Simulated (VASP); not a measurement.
# BiIr (P1) in VASP: single point with PBE

Aim: the single point of BiIr with PBE.

All numbers are computed with VASP 6.6.1; they aren't measurements. Logs are shortened: lines on timing, memory, paths and dates and some standing lists are left out, and cuts for length are marked.

### Step 1. The cell of the first run

The typed cell holds 2 atoms: a = 3.983 Å, b = 3.924 Å, c = 3.958 Å, α = 60.02°, β = 59.33°, γ = 60.32°.

### Step 2. Single point, PBE (atoms moved at random and the cell strained at random)

File INCAR:

```
PREC = Accurate
ENCUT = 520
EDIFF = 1E-7
ISMEAR = 0
SIGMA = 0.05
LREAL = False
LASPH = True
NELM = 100
ALGO = Fast
ISIF = 2
LWAVE = False
LCHARG = False
GGA = PE
NBANDS = 19
```

File KPOINTS:

```
regular mesh
0
Gamma
  10 10 10
```

File POSCAR:

```
BiIr
1.0
   -0.0075175964      2.8429049102      2.7890639987
    2.7767979721      0.0090329456      2.7725134568
    2.7737426130      2.8232990092      0.0120883047
Ir Bi
1 1
Direct
    0.4837752652      0.5147212943      0.4804442974
    0.0162247348     -0.0147212943      0.0195557026
```

Potentials or basis: VASP PAW PBE potentials, release 64 (Ir, Bi_d).

Run with:

```sh
$ cat potpaw_PBE.64/Ir/POTCAR potpaw_PBE.64/Bi_d/POTCAR > POTCAR
$ mpirun -np 1 vasp_std > vasp.out
```

OUTCAR:

```text
PREC = Accurate
   ENCUT = 520
   EDIFF = 1E-7
   ISMEAR = 0
   LREAL = False
   LASPH = True
   NELM = 100
   ISIF = 2
   GGA = PE

 ion  position               nearest neighbor table
   1  0.484  0.515  0.480-   2 2.63   2 2.76   2 2.77   2 2.79   2 2.81   2 3.03
   2  0.016  0.985  0.020-   1 2.63   1 2.76   1 2.77   1 2.79   1 2.81   1 3.03

  LATTYP: Found a triclinic cell.
 ALAT       =     3.9578796730
 B/A-ratio  =     0.9914316839
 C/A-ratio  =     0.9930358405
 COS(alpha) =     0.0015314140
 COS(beta)  =     0.4902105511
 COS(gamma) =     0.4997324849

  Lattice vectors:

 A1 = (   2.7737426130,   2.8232990092,   0.0120883047)
 A2 = (   2.7767979721,   0.0090329456,   2.7725134568)
 A3 = (   2.7812602094,  -0.0196059010,  -2.7769756940)

Analysis of symmetry for initial positions (statically):
=====================================================================
 Subroutine PRICEL returns:
 Original cell was already a primitive cell.

 Routine SETGRP: Setting up the symmetry group for a
 triclinic supercell.

 Subroutine GETGRP returns: Found  1 space group operations
 (whereof  1 operations were pure point group operations)
 out of a pool of  2 trial point group operations.

The static configuration has the point symmetry C_1 .

Analysis of symmetry for dynamics (positions and initial velocities):
=====================================================================
 Subroutine PRICEL returns:
 Original cell was already a primitive cell.

 Routine SETGRP: Setting up the symmetry group for a
 triclinic supercell.

 Subroutine GETGRP returns: Found  1 space group operations
 (whereof  1 operations were pure point group operations)
 out of a pool of  2 trial point group operations.

The dynamic configuration has the point symmetry C_1 .

 Subroutine INISYM returns: Found  1 space group operations
 (whereof  1 operations are pure point group operations),
 and found     1 'primitive' translations

----------------------------------------------------------------------------------------

                                     Primitive cell

  volume of cell :      43.6217

  direct lattice vectors                    reciprocal lattice vectors
    -0.007517596  2.842904910  2.789063999    -0.179441229  0.175524520  0.179146664
     2.776797972  0.009032946  2.772513457     0.179727106 -0.177348490  0.181256511
     2.773742613  2.823299009  0.012088305     0.180112303  0.178019564 -0.180970634

[... 81 lines left out ...]
   ENCUT  =  520.0 eV  38.22 Ry    6.18 a.u.   7.40  7.30  7.36*2*pi/ulx,y,z
   NELM   =    100;   NELMIN=  2; NELMDL= -5     # of ELM steps
   EDIFF  = 0.1E-06   stopping-criterion for ELM
   LREAL  =      F    real-space projection
   EDIFFG = 0.1E-05   stopping-criterion for IOM
   NSW    =      0    number of steps for IOM
   IBRION =     -1    ionic relax: 0-MD 1-quasi-New 2-CG
   NFREE  =      0    steps in history (QN), initial steepest desc. (CG)
   ISIF   =      2    stress and relaxation
   ISYM   =      2    0-nonsym 1-usesym 2-fastsym
   POTIM  = 0.5000    time-step for ionic-motion
   TEBEG  =    0.0;   TEEND  =   0.0 temperature during run
   PSTRESS=    0.0 pullay stress
   NELECT =      24.0000    total number of electrons
   NUPDOWN=      -1.0000    fix difference up-down
   EMIN   =  10.00;   EMAX   =-10.00  energy-range for DOS
   EFERMI =   0.00;   METHOD = LEGACY
   ISMEAR =     0;   SIGMA  =   0.05  broadening in eV -4-tet -1-fermi 0-gaus
   EFERMI_NEDOS =   21; number of points for ismear=-14 and -15
   IALGO  =     68    algorithm
   IMIX   =      4    mixing-type and parameters
     AMIX     =   0.40;   BMIX     =  1.00
     AMIX_MAG =   1.60;   BMIX_MAG =  1.00
  volume/ion in A,a.u.               =      21.81       147.19
  Fermi-wavevector in a.u.,A,eV,Ry     =   1.341460  2.534992 24.483899  1.799516
  Thomas-Fermi vector in A             =   2.469692
   LORBIT       =      0    0 simple, 1 ext, 2 COOP (PROOUT), +10 PAW based schemes
   GGA     = PE    functional components
   LHFCALC =     F    Hartree Fock is set to
   AEXX    =    0.0000 exact exchange contribution
   IVDW    =     0    specifies the selected vdW correction
   LEPSILON=     F    determine dielectric tensor
   LRPA    =     F    only Hartree local field effects (RPA)
 non-spin polarized calculation
 RMM-DIIS sequential band-by-band and
 Gauss-broadening in eV      SIGMA  =   0.05
  energy-cutoff  :      520.00
  volume of cell :       43.62
 maximum number of plane-waves:      1202
 NGX is ok and might be reduce to    30
   NGX = 15   NGY = 15   NGZ = 15

 number of electron      24.0000002 magnetization

 Free energy of the ion-electron system (eV)
  ---------------------------------------------------
  ext. energy  EPLUGINS =         0.00000000
  ---------------------------------------------------
  free energy    TOTEN  =       -11.62993695 eV

  energy without entropy =      -11.62793902  energy(sigma->0) =      -11.62893799

 E-fermi :   8.4323     XC(G=0): -11.6342

 val. band max:        8.4317734880   @ k =   0.5000   0.1000   0.5000
 cond. band min:       8.4333530481   @ k =   0.1000   0.3000   0.4000
 fundamental gap:      0.0015795601
 Fermi energy:         8.4322595776

 k-point     1 :       0.0000    0.0000    0.0000
  band No.  band energies     occupation
      1     -14.3665      2.00000
      2     -14.3582      2.00000
      3     -14.3000      2.00000
      4     -14.2984      2.00000
      5     -14.2974      2.00000
      6      -4.6577      2.00000
[... 505 lines left out ...]
      6      -2.8385      2.00000
[... 11 lines left out ...]
     18      18.6443      0.00000
     19      20.7433      0.00000

 [... further k-points ...]

------------------------ aborting loop because EDIFF is reached ----------------------------------------

  FORCE on cell =-STRESS in cart. coord.  units (eV):
  Direction    XX          YY          ZZ          XY          YZ          ZX
  --------------------------------------------------------------------------------------
  -------------------------------------------------------------------------------------
  Total        0.9484591      2.0096479      0.9795535      0.0051325     -0.0179040      0.0018715
  in kB       34.8358943     73.8122272     35.9779585      0.1885115     -0.6575946      0.0687375
  external PRESSURE =      48.2086933 kB  Pullay stress =       0.0000000 kB

 VOLUME and BASIS-vectors are now :
 -----------------------------------------------------------------------------
  energy-cutoff  :      520.00
  volume of cell :       43.62
      direct lattice vectors                 reciprocal lattice vectors
    -0.007517596  2.842904910  2.789063999    -0.179441229  0.175524520  0.179146664
     2.776797972  0.009032946  2.772513457     0.179727106 -0.177348490  0.181256511
     2.773742613  2.823299009  0.012088305     0.180112303  0.178019564 -0.180970634

 POSITION                                       TOTAL-FORCE (eV/Angst)
 -----------------------------------------------------------------------------------
      2.75827      2.73641      2.78216         0.100381      0.680700      0.029451
      2.79004      0.11024      2.77719        -0.100381     -0.680700     -0.029451
 -----------------------------------------------------------------------------------
    total drift:                               -0.000340      0.000092     -0.000079

  FREE ENERGIE OF THE ION-ELECTRON SYSTEM (eV)
  ---------------------------------------------------
  free  energy   TOTEN  =       -11.6299369531 eV

  energy  without entropy=      -11.6279390237  energy(sigma->0) =      -11.62893799
```

OSZICAR:

```text
N       E                     dE             d eps       ncg     rms          rms(c)
DAV:   1     0.229816705702E+03    0.22982E+03   -0.12107E+04 19196   0.151E+03
DAV:   2     0.366893396950E+01   -0.22615E+03   -0.21868E+03 19197   0.409E+02
DAV:   3    -0.113629954875E+02   -0.15032E+02   -0.14839E+02 21629   0.114E+02
DAV:   4    -0.117509303123E+02   -0.38793E+00   -0.38762E+00 22763   0.185E+01
DAV:   5    -0.117667237369E+02   -0.15793E-01   -0.15793E-01 25925   0.356E+00    0.645E+00
RMM:   6    -0.116576988992E+02    0.10902E+00   -0.11891E-01 21897   0.366E+00    0.306E+00
RMM:   7    -0.116330908164E+02    0.24608E-01   -0.67180E-02 23743   0.209E+00    0.128E+00
RMM:   8    -0.116302397516E+02    0.28511E-02   -0.19514E-02 23819   0.127E+00    0.255E-01
RMM:   9    -0.116298554658E+02    0.38429E-03   -0.46117E-03 26189   0.764E-01    0.563E-02
RMM:  10    -0.116299366538E+02   -0.81188E-04   -0.98030E-04 31753   0.256E-01    0.409E-02
RMM:  11    -0.116299341035E+02    0.25503E-05   -0.12477E-04 27596   0.115E-01    0.139E-02
RMM:  12    -0.116299370114E+02   -0.29079E-05   -0.45871E-05 30253   0.608E-02    0.742E-03
RMM:  13    -0.116299370752E+02   -0.63743E-07   -0.79921E-06 31382   0.214E-02    0.246E-03
RMM:  14    -0.116299370274E+02    0.47723E-07   -0.16754E-06 29007   0.935E-03    0.834E-04
RMM:  15    -0.116299369531E+02    0.74339E-07   -0.29634E-07 19096   0.458E-03
   1 F= -.11629937E+02 E0= -.11628938E+02  d E =-.199793E-02
```

Wall time 3.9 min (1 thread of Intel Xeon 6975P-C (Granite Rapids), shared host); peak memory 0.52 GiB.

What came out:

```
Free energy            : -11.6299 eV
Pressure               : 4.8 GPa
Largest force          : 0.689 eV/Å
Band gap on the k mesh : zero (bands 12 and 13 overlap by 2.90 eV)
```

Forces on the atoms (eV/Å):
```
Ir   0.100  0.681  0.029
Bi  -0.100 -0.681 -0.029
```

Caveat: the cell differs from its parent crystal (atoms moved at random and the cell strained at random); the cell stands under pressure; spin-orbit coupling is left out, which moves the levels of the heavy elements.
